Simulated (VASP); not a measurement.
Set up this calculation in VASP 6.6.1, as the native input.

```yaml
Task: single point
Functional: r2SCAN
Potentials_or_basis: VASP PAW PBE potentials, release 64 (Na_pv, Cl)
Cutoff: 550 eV
k_mesh: 6 × 6 × 6
Occupations: gaussian, width 0.1 eV
Spin: no spin polarisation
Dipole_correction: no
Further_INCAR_settings: ALGO = Normal; EDIFF = 1e-06; NBANDS = 14
```

NaCl:

```
CELL_PARAMETERS angstrom
0.00000 2.84345 2.84345
2.84345 0.00000 2.84345
2.84345 2.84345 0.00000
ATOMIC_POSITIONS crystal
Na 0.00000 0.00000 0.00000
Cl 0.50000 0.50000 0.50000
```

One way to write it, as run:

POSCAR

```
NaCl
1.0
    0.0000000000      2.8434500000      2.8434500000
    2.8434500000      0.0000000000      2.8434500000
    2.8434500000      2.8434500000      0.0000000000
Na Cl
1 1
Direct
    0.0000000000      0.0000000000      0.0000000000
    0.5000000000      0.5000000000      0.5000000000
```

INCAR.step1

```
PREC = Accurate ; ENCUT = 550
ISMEAR = 0 ; SIGMA = 0.1
LREAL = False ; LASPH = True
NELM = 120 ; NBANDS = 14
GGA = PE ; ALGO = Normal
EDIFF = 1E-5 ; LWAVE = True
LCHARG = False ; GGA_COMPAT = False
```

INCAR.step2

```
PREC = Accurate ; ENCUT = 550
EDIFF = 1E-6 ; ISMEAR = 0
SIGMA = 0.1 ; LREAL = False
LASPH = True ; NELM = 120
ALGO = Normal ; ISIF = 2
LWAVE = False ; LCHARG = False
METAGGA = R2SCAN ; LMIXTAU = True
NBANDS = 14 ; ISTART = 1
GGA_COMPAT = False
```

KPOINTS

```
Automatic mesh
0
Gamma
  6 6 6
```

Potentials or basis: VASP PAW PBE potentials, release 64 (Na_pv, Cl).

Launch:

```sh
$ cat potpaw_PBE.64/Na_pv/POTCAR potpaw_PBE.64/Cl/POTCAR > POTCAR
$ cp INCAR.step1 INCAR
$ mpirun -np 1 vasp_std > vasp.out
$ cp INCAR.step2 INCAR
$ mpirun -np 1 vasp_std > vasp.out
```

It gave:

```json
{"Pressure": "-1.2 GPa", "Band gap on the k mesh": "5.82 eV"}
```

Caveat: the PAW data sets were made with another functional, which shifts forces and pressure a little.

Wall time 38 s on 1 thread of Intel(R) Xeon(R) Processor (Emerald Rapids) (shared host), peak memory 0.18 GiB.
